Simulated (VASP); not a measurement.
# TiCo2: relaxation of cell and atoms with PBEsol

TiCo2:

```
Ti Co
1.0
     0.00000    3.27632    3.27632
     3.27632    0.00000    3.27632
     3.27632    3.27632    0.00000
Ti Co
2 4
Direct
  0.50000 0.50000 0.50000
  0.75000 0.75000 0.75000
  0.12500 0.12500 0.12500
  0.62500 0.12500 0.12500
  0.12500 0.12500 0.62500
  0.12500 0.62500 0.12500
```

```json
{
  "Program": "VASP 6.6.1",
  "Task": "relaxation of cell and atoms",
  "Functional": "PBEsol",
  "Potentials or basis": "VASP PAW PBE potentials, release 64 (Ti_sv, Co)",
  "Cutoff": "600 eV",
  "k mesh": "10 × 10 × 10",
  "Occupations": "fermi-dirac, width 0.15 eV",
  "Spin": "no spin polarisation",
  "Dipole correction": "no",
  "Further INCAR settings": "ALGO = Fast; EDIFF = 1e-07; IBRION = 2; EDIFFG = -0.001; NSW = 80; ISIF = 3"
}
```

```
Relaxed volume                        : 11.73 Å³/atom
Relaxed cell                          : a = 4.635 Å, b = 4.635 Å, c = 4.635 Å, α = 60.00°, β = 60.00°, γ = 60.00°
Space group after relaxing (to 0.1 Å) : Fd-3m (No. 227)
Energy gained by relaxing             : 0.0 meV/atom
Ionic steps                           : 4
Pressure after relaxing               : 0.0 GPa
Band gap on the k mesh                : zero (bands 30 and 31 overlap by 0.83 eV)
```

Final structure:
```
Ti Co
1.0
     0.00000    3.27710    3.27710
     3.27710    0.00000    3.27710
     3.27710    3.27710    0.00000
Ti Co
2 4
Direct
  0.50000 0.50000 0.50000
  0.75000 0.75000 0.75000
  0.12500 0.12500 0.12500
  0.62500 0.12500 0.12500
  0.12500 0.12500 0.62500
  0.12500 0.62500 0.12500
```

Levels at points of the mesh, in eV from the Fermi level:
| k point | band 27 | band 28 | band 29 | band 30 | band 31 | band 32 | band 33 | band 34 |
| --- | --- | --- | --- | --- | --- | --- | --- | --- |
| (0.00, 0.00, 0.00) | -0.64 | -0.64 | -0.56 | -0.56 | -0.56 | 0.86 | 0.86 | 0.86 |
| (0.50, 0.00, 0.00) | -0.62 | -0.38 | -0.38 | 0.17 | 0.17 | 0.60 | 0.60 | 0.86 |
| (0.50, 0.50, 0.00) | -0.57 | -0.57 | -0.53 | -0.53 | -0.01 | -0.01 | 0.96 | 0.96 |

Wall time 23 min on 1 thread of Intel(R) Xeon(R) Platinum 8488C (Sapphire Rapids), with other jobs on the host, peak memory 0.34 GiB.

Caveat: the PAW data sets were made with another functional, which shifts forces and pressure a little; the run has no spin polarisation. Spin polarisation is off, so any magnetic state and its effect on volume and gap are missing.
